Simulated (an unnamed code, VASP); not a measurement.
SiF in VASP and in the unnamed code

```
CELL_PARAMETERS angstrom
3.02963 0.00000 0.00000
0.00000 3.02963 0.00000
0.00000 0.00000 3.02963
ATOMIC_POSITIONS crystal
Si 0.50000 0.50000 0.50000
F 0.00000 0.00000 0.00000
```

Change from the starting cell: species swapped into the YMg type (Pm-3m, No. 221).

Alike in both runs: functional PBE; k mesh 18 × 18 × 18; occupations gaussian, width 0.1 eV; collinear spin.

The unnamed code relaxed the structure, and its values are those at the end. VASP's run is a single point on that final structure, the one shown.

```csv
,VASP,unnamed code
version,VASP 6.6.1,unnamed code
potentials or method,"VASP PAW PBE potentials, release 64 (Si, F), cutoff 600 eV","scalar-relativistic, plane waves, PAW"
valence electrons in the cell,11,11
```

VASP gave:

| Quantity | Value |
| --- | --- |
| gap on the k mesh at the Fermi level (eV) | none |
| pressure (GPa) | -0.3 |
| net moment per atom (μB) | 0.00 |

Problem. What did the unnamed code give for the same quantities?

Solution. gap on the k mesh at the Fermi level (eV): none; pressure (GPa): 0.0; net moment per atom (μB): 0.00.

A gap of «none» marks a metal or a gap that the smearing closes. The unnamed code's warnings: seeded moment not kept.

Cost of the runs:

- unnamed code: 37 s of wall time on 1 thread of an Arm Neoverse V2, started by `dft run input.yaml --threads 1 --pin off --max-ram 2560MiB --backend cpu --events-out ev --progress --plain --runs-dir out`.

Each run was timed once on a shared host, so it is rough. The unnamed code's time covers its whole relaxation, of 4 steps. The unnamed code was a development build. These times show the scale of the cost.
